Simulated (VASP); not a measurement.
Runs of VASP 6.6.1 on Cu. The structure is that of space group I4/mmm (No. 139), or close to it. The cells are those of the table. 

| cell | gap on the mesh (eV) | pressure (GPa) |
| --- | --- | --- |
| a = 2.414 Å, angles 107.5, 107.5, 113.5°, 1 atom | none | 3.4 |
| a = 2.396 Å, angles 106.9, 106.9, 114.8°, 1 atom | none | (a) |
| a = 2.405 Å, angles 107.2, 107.2, 114.1°, 1 atom | none | 6.1 |
| a = 2.408 Å, angles 106.2, 106.2, 116.1°, 1 atom | none | 6.6 |

Alike in all rows: task single point; level LDA; potentials or basis VASP PAW LDA potentials, release 64 (Cu); no spin polarisation; k mesh 22 × 22 × 22; cutoff (eV) 520; smearing gaussian 0.15 eV.

Fill in the values left out.

(a) 9.5.

Caveats: the cell stands under pressure.

A gap of «none» marks levels without a gap at the run's occupations.

Cost: 4 timed runs behind this (LDA single point) needed 90 s to 2 min of wall time each, on one MPI rank of Intel Xeon Platinum 8375C (Ice Lake). Launch command: `mpirun -np 1 vasp_std > vasp.out`. The hosts were shared with other jobs, which can slow a run.
